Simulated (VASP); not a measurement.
# Te2Pd in VASP: further runs

Runs on Te2Pd. Level: PBE. Tasks: single point.

All numbers are computed with VASP 6.6.1; they aren't measurements. Logs are shortened: lines on timing, memory, paths and dates and some standing lists are left out, and cuts for length are marked.

**1. The cell of the first run**

The cell holds a slab with vacuum, 3 atoms: a = 3.988 Å, b = 3.988 Å, c = 30.618 Å, α = 90.00°, β = 90.00°, γ = 120.00°.

**2. Single point, PBE**

File INCAR:

```
SYSTEM = Te2Pd
PREC = Accurate
ENCUT = 400
EDIFF = 1E-6
ISMEAR = 0
SIGMA = 0.01
LREAL = .False.
LASPH = .True.
NELM = 120
ALGO = Normal
ISIF = 2
LWAVE = .False.
LCHARG = .True.
LDIPOL = .True.
IDIPOL = 3
DIPOL = 0.5 0.5 0.294
GGA = PE
LELF = .True.
LVHAR = .True.
LVACPOTAV = .True.
NBANDS = 18
GGA_COMPAT = .False.
NELMDL = -8
```

File KPOINTS:

```
regular mesh
0
Gamma
  6 6 1
  0 0 0
```

File POSCAR:

```
Te2Pd
1.0
    3.9875892173      0.0000000000      0.0000000000
   -1.9937946086      3.4533535621      0.0000000000
    0.0000000000      0.0000000000     30.6184551592
Pd Te
1 2
Direct
    0.0000000000      0.0000000000      0.2939403687
    0.3333333333      0.6666666667      0.3393655957
    0.6666666667      0.3333333333      0.2485151418
```

Potentials or basis: VASP PAW PBE potentials, release 64 (Pd, Te).

Started as:

```bash
$ cat potpaw_PBE.64/Pd/POTCAR potpaw_PBE.64/Te/POTCAR > POTCAR
$ mpirun -np 1 vasp_std > vasp.out
```

OUTCAR:

```text
SYSTEM = Te2Pd
   PREC = Accurate
   ENCUT = 400
   EDIFF = 1E-6
   ISMEAR = 0
   LREAL = .False.
   LASPH = .True.
   NELM = 120
   ISIF = 2
   GGA = PE
   NELMDL = -8

 ion  position               nearest neighbor table
   1  0.000  0.000  0.294-   3 2.69   3 2.69   3 2.69   2 2.69   2 2.69   2 2.69
   2  0.333  0.667  0.339-   1 2.69   1 2.69   1 2.69   3 3.61   3 3.61   3 3.61
   3  0.667  0.333  0.249-   1 2.69   1 2.69   1 2.69   2 3.61   2 3.61   2 3.61

  LATTYP: Found a hexagonal cell.
 ALAT       =     3.9875892173
 C/A-ratio  =     7.6784376451

  Lattice vectors:

 A1 = (   3.9875892173,   0.0000000000,   0.0000000000)
 A2 = (  -1.9937946086,   3.4533535621,   0.0000000000)
 A3 = (   0.0000000000,   0.0000000000,  30.6184551592)

Analysis of symmetry for initial positions (statically):
=====================================================================
 Subroutine PRICEL returns:
 Original cell was already a primitive cell.

 Routine SETGRP: Setting up the symmetry group for a
 hexagonal supercell.

 Subroutine GETGRP returns: Found 12 space group operations
 (whereof  6 operations were pure point group operations)
 out of a pool of 24 trial point group operations.

The static configuration has the point symmetry C_3v.
 The point group associated with its full space group is D_3d.

Analysis of symmetry for dynamics (positions and initial velocities):
=====================================================================
 Subroutine PRICEL returns:
 Original cell was already a primitive cell.

 Routine SETGRP: Setting up the symmetry group for a
 hexagonal supercell.

 Subroutine GETGRP returns: Found 12 space group operations
 (whereof  6 operations were pure point group operations)
 out of a pool of 24 trial point group operations.

The dynamic configuration has the point symmetry C_3v.
 The point group associated with its full space group is D_3d.

 Subroutine INISYM returns: Found 12 space group operations
 (whereof  6 operations are pure point group operations),
 and found     1 'primitive' translations

----------------------------------------------------------------------------------------

                                     Primitive cell

  volume of cell :     421.6331

  direct lattice vectors                    reciprocal lattice vectors
     3.987589217  0.000000000  0.000000000     0.250778088  0.144786797  0.000000000
    -1.993794609  3.453353562  0.000000000     0.000000000  0.289573593  0.000000000
     0.000000000  0.000000000 30.618455159     0.000000000  0.000000000  0.032660041

  length of vectors
     3.987589217  3.987589217 30.618455159     0.289573593  0.289573593  0.032660041

  position of ions in fractional coordinates (direct lattice)
     0.000000000  0.000000000  0.293940369
     0.333333333  0.666666667  0.339365596
     0.666666667  0.333333333  0.248515142

  ion indices of the primitive-cell ions
   primitive index   ion index
                 1           1
                 2           2
                 3           3

----------------------------------------------------------------------------------------

 KPOINTS: regular mesh

Automatic generation of k-mesh.
 Grid dimensions read from file:
 generate k-points for:    6    6    1

 Generating k-lattice:

  Cartesian coordinates                     Fractional coordinates (reciprocal lattice)
     0.041796348  0.024131133  0.000000000     0.166666667 -0.000000000  0.000000000
     0.000000000  0.048262266  0.000000000     0.000000000  0.166666667  0.000000000
     0.000000000  0.000000000  0.032660041     0.000000000  0.000000000  1.000000000

  Length of vectors
     0.048262266  0.048262266  0.032660041

  Shift w.r.t. Gamma in fractional coordinates (k-lattice)
     0.000000000  0.000000000  0.000000000

 Subroutine IBZKPT returns following result:
 ===========================================

 Found      7 irreducible k-points:

 Following reciprocal coordinates:
            Coordinates               Weight
  0.000000  0.000000  0.000000      1.000000
  0.166667 -0.000000  0.000000      6.000000
  0.333333 -0.000000  0.000000      6.000000
  0.500000  0.000000  0.000000      3.000000
  0.166667  0.166667  0.000000      6.000000
  0.333333  0.166667  0.000000     12.000000
  0.333333  0.333333  0.000000      2.000000
   k-points           NKPTS =      7   k-points in BZ     NKDIM =      7   number of bands    NBANDS=     18
   number of dos      NEDOS =    301   number of ions     NIONS =      3
   total plane-waves  NPLWV = 156800
   dimension x,y,z NGX =    28 NGY =   28 NGZ =  200
   dimension x,y,z NGXF=    56 NGYF=   56 NGZF=  400
   ions per type =               1   2
   NGX,Y,Z   is equivalent  to a cutoff of  11.67, 11.67, 10.86 a.u.
   NGXF,Y,Z  is equivalent  to a cutoff of  23.35, 23.35, 21.72 a.u.
 SYSTEM =  Te2Pd
   PREC   = accura    normal or accurate (medium, high low for compatibility)
   ISTART =      0    job   : 0-new  1-cont  2-samecut
   ICHARG =      2    charge: 1-file 2-atom 10-const
   ISPIN  =      1    spin polarized calculation?
   LNONCOLLINEAR =      F non collinear calculations
   LSORBIT =      F    spin-orbit coupling
   LASPH  =      T    aspherical Exc in radial PAW
   ENCUT  =  400.0 eV  29.40 Ry    5.42 a.u.   6.50  6.50 49.93*2*pi/ulx,y,z
   NELM   =    120;   NELMIN=  2; NELMDL= -8     # of ELM steps
   EDIFF  = 0.1E-05   stopping-criterion for ELM
   LREAL  =      F    real-space projection
   EDIFFG = 0.1E-04   stopping-criterion for IOM
   NSW    =      0    number of steps for IOM
   IBRION =     -1    ionic relax: 0-MD 1-quasi-New 2-CG
   NFREE  =      0    steps in history (QN), initial steepest desc. (CG)
   ISIF   =      2    stress and relaxation
   ISYM   =      2    0-nonsym 1-usesym 2-fastsym
   POTIM  = 0.5000    time-step for ionic-motion
   TEBEG  =    0.0;   TEEND  =   0.0 temperature during run
   PSTRESS=    0.0 pullay stress
   NELECT =      22.0000    total number of electrons
   NUPDOWN=      -1.0000    fix difference up-down
   EMIN   =  10.00;   EMAX   =-10.00  energy-range for DOS
   EFERMI =   0.00;   METHOD = LEGACY
   ISMEAR =     0;   SIGMA  =   0.01  broadening in eV -4-tet -1-fermi 0-gaus
   EFERMI_NEDOS =   21; number of points for ismear=-14 and -15
   IALGO  =     38    algorithm
   IMIX   =      4    mixing-type and parameters
     AMIX     =   0.40;   BMIX     =  1.00
     AMIX_MAG =   1.60;   BMIX_MAG =  1.00
  volume/ion in A,a.u.               =     140.54       948.44
  Fermi-wavevector in a.u.,A,eV,Ry     =   0.611746  1.156031  5.091744  0.374233
  Thomas-Fermi vector in A             =   1.667782
   LORBIT       =      0    0 simple, 1 ext, 2 COOP (PROOUT), +10 PAW based schemes
   GGA     = PE    functional components
   LHFCALC =     F    Hartree Fock is set to
   AEXX    =    0.0000 exact exchange contribution
   IVDW    =     0    specifies the selected vdW correction
   LEPSILON=     F    determine dielectric tensor
   LRPA    =     F    only Hartree local field effects (RPA)
 non-spin polarized calculation
 Gauss-broadening in eV      SIGMA  =   0.01
  energy-cutoff  :      400.00
  volume of cell :      421.63
 maximum number of plane-waves:      7791
 NGX is ok and might be reduce to    28
   NGX = 13   NGY = 13   NGZ = 99

 dipolmoment           0.000000      0.000000     -0.000002 electrons x Angstroem

 number of electron      22.0000008 magnetization

 dipolmoment           0.000000      0.000000      0.000005 electrons x Angstroem

 Free energy of the ion-electron system (eV)
  ---------------------------------------------------
  ext. energy  EPLUGINS =         0.00000000
  ---------------------------------------------------
  free energy    TOTEN  =       -12.20923426 eV

  energy without entropy =      -12.20923426  energy(sigma->0) =      -12.20923426

 E-fermi :  -2.2522     XC(G=0):  -2.3207

 val. band max:       -2.3560638865   @ k =   0.0000   0.0000   0.0000
 cond. band min:      -1.9214399529   @ k =   0.1667  -0.0000   0.0000
 fundamental gap:      0.4346239337
 Fermi energy:        -2.2521852502

 k-point     1 :       0.0000    0.0000    0.0000
  band No.  band energies     occupation
      1     -15.0590      2.00000
      2     -13.3546      2.00000
      3      -7.3941      2.00000
      4      -7.3699      2.00000
      5      -7.3699      2.00000
      6      -5.9395      2.00000
[... 10 lines left out ...]
     17       2.2416      0.00000
     18       2.6149      0.00000

 k-point     2 :       0.1667   -0.0000    0.0000
  band No.  band energies     occupation
      1     -14.7952      2.00000
      2     -13.3158      2.00000
      3      -7.4421      2.00000
      4      -7.2556      2.00000
      5      -7.1570      2.00000
      6      -6.1444      2.00000
[... 10 lines left out ...]
     17       2.6361      0.00000
     18       2.8630      0.00000

 k-point     3 :       0.3333   -0.0000    0.0000
  band No.  band energies     occupation
      1     -14.1276      2.00000
      2     -13.2823      2.00000
      3      -7.5818      2.00000
      4      -7.0787      2.00000
      5      -6.9373      2.00000
      6      -6.5040      2.00000
[... 10 lines left out ...]
     17       3.4140      0.00000
     18       3.6800      0.00000

 k-point     4 :       0.5000    0.0000    0.0000
  band No.  band energies     occupation
      1     -13.5190      2.00000
      2     -13.4620      2.00000
      3      -8.1236      2.00000
      4      -7.0486      2.00000
      5      -6.5274      2.00000
      6      -6.4263      2.00000
[... 10 lines left out ...]
     17       3.5651      0.00000
     18       4.6663      0.00000

 k-point     5 :       0.1667    0.1667    0.0000
  band No.  band energies     occupation
      1     -14.3268      2.00000
      2     -13.2743      2.00000
      3      -7.4153      2.00000
      4      -7.1905      2.00000
      5      -6.8276      2.00000
      6      -6.3015      2.00000
[... 10 lines left out ...]
     17       3.3337      0.00000
     18       3.4550      0.00000

 k-point     6 :       0.3333    0.1667    0.0000
  band No.  band energies     occupation
      1     -13.6728      2.00000
      2     -13.3097      2.00000
      3      -7.7353      2.00000
      4      -7.2300      2.00000
      5      -6.6510      2.00000
      6      -6.3088      2.00000
[... 10 lines left out ...]
     17       4.2491      0.00000
     18       4.4476      0.00000

 k-point     7 :       0.3333    0.3333    0.0000
  band No.  band energies     occupation
      1     -13.3687      2.00000
      2     -13.3687      2.00000
      3      -7.3175      2.00000
      4      -7.3175      2.00000
      5      -7.2225      2.00000
      6      -6.2274      2.00000
[... 10 lines left out ...]
     17       4.6966      0.00000
     18       5.3083      0.00000

------------------------ aborting loop because EDIFF is reached ----------------------------------------

  FORCE on cell =-STRESS in cart. coord.  units (eV):
  Direction    XX          YY          ZZ          XY          YZ          ZX
  --------------------------------------------------------------------------------------
  -------------------------------------------------------------------------------------
  Total        0.7393060      0.7393060      0.1494593      0.0000000      0.0000000     -0.0000000
  in kB        2.8093127      2.8093127      0.5679353      0.0000000      0.0000000     -0.0000000
  external PRESSURE =       2.0621869 kB  Pullay stress =       0.0000000 kB

 VOLUME and BASIS-vectors are now :
 -----------------------------------------------------------------------------
  energy-cutoff  :      400.00
  volume of cell :      421.63
      direct lattice vectors                 reciprocal lattice vectors
     3.987589217  0.000000000  0.000000000     0.250778088  0.144786797  0.000000000
    -1.993794609  3.453353562  0.000000000     0.000000000  0.289573593  0.000000000
     0.000000000  0.000000000 30.618455159     0.000000000  0.000000000  0.032660041

 POSITION                                       TOTAL-FORCE (eV/Angst)
 -----------------------------------------------------------------------------------
      0.00000      0.00000      9.00000         0.000000      0.000000     -0.000000
     -0.00000      2.30224     10.39085         0.000000     -0.000000      0.074038
      1.99379      1.15112      7.60915        -0.000000      0.000000     -0.074038
 -----------------------------------------------------------------------------------
    total drift:                                0.000000      0.000000      0.000091

  FREE ENERGIE OF THE ION-ELECTRON SYSTEM (eV)
  ---------------------------------------------------
  free  energy   TOTEN  =       -12.2092342584 eV

  energy  without entropy=      -12.2092342584  energy(sigma->0) =      -12.20923426

 vacuum level on the upper side and lower side of the slab         2.215         2.215
```

Run time: 1.7 min. Hardware: 1 thread of Intel Xeon (Emerald Rapids), shared host; peak memory 0.4 GiB.

Results:

| Property | Result |
| --- | --- |
| Free energy | -12.2092 eV |
| Largest force | 0.074 eV/Å |
| Band gap on the k mesh | 0.43 eV (least direct gap 0.84 eV) |

Forces in eV/Å, atoms in the order of the input:
```
Pd   0.000  0.000  0.000
Te   0.000  0.000  0.074
Te   0.000  0.000 -0.074
```

Levels at points of the mesh, in eV from the valence-band top:
| k point | band 7 | band 8 | band 9 | band 10 | band 11 | band 12 | band 13 | band 14 | band 15 | band 16 |
| --- | --- | --- | --- | --- | --- | --- | --- | --- | --- | --- |
| (0.00, 0.00, 0.00) | -3.58 | -2.09 | -0.79 | 0.00 | 0.00 | 1.68 | 1.68 | 3.82 | 3.99 | 4.47 |
| (0.50, 0.00, 0.00) | -3.33 | -3.24 | -2.75 | -2.07 | -1.75 | 1.01 | 1.45 | 3.57 | 4.96 | 5.82 |

Caveat: spin-orbit coupling is left out, which moves the levels of the heavy elements.

**3. Single point, PBE, non-collinear spin, zero start, spin-orbit coupling**

File INCAR:

```
PREC = Accurate
ENCUT = 400
EDIFF = 1E-6
ISMEAR = -1
SIGMA = 0.02
LREAL = False
LASPH = True
NELM = 200
ALGO = Normal
ISIF = 2
LWAVE = False
LCHARG = False
LNONCOLLINEAR = True
MAGMOM = 0 0 0 0 0 0 0 0 0
LORBIT = 11
LSORBIT = True
GGA_COMPAT = False
LORBMOM = True
LMAXMIX = 4
LDIPOL = True
IDIPOL = 3
DIPOL = 0.5 0.5 0.294
GGA = PE
NBANDS = 35
NELMDL = -8
```

File KPOINTS:

```
Automatic mesh
0
Gamma
  6 6 1
```

POSCAR is that of step 2.

Potentials or basis: VASP PAW PBE potentials, release 64 (Pd, Te).

Started as:

```bash
$ cat potpaw_PBE.64/Pd/POTCAR potpaw_PBE.64/Te/POTCAR > POTCAR
$ mpirun -np 1 vasp_ncl > vasp.out
```

It took 12 min on 1 thread of Intel Xeon 8481C, shared host; peak memory 0.97 GiB.

It converged, with:

```
Free energy                                           : -12.4608 eV
Largest force                                         : 0.112 eV/Å
Net moment                                            : 0.00 μB per cell
Valence electrons inside the program's atomic spheres : Pd 9.55; Te 3.33
```

Forces on the atoms (eV/Å):
```
Pd   0.000  0.000  0.000
Te   0.000  0.000  0.112
Te   0.000  0.000 -0.112
```

Moments on the atoms (μB; x, y, z):
```
Pd  0.00 0.00 0.00
Te  0.00 0.00 0.00
Te  0.00 0.00 0.00
```
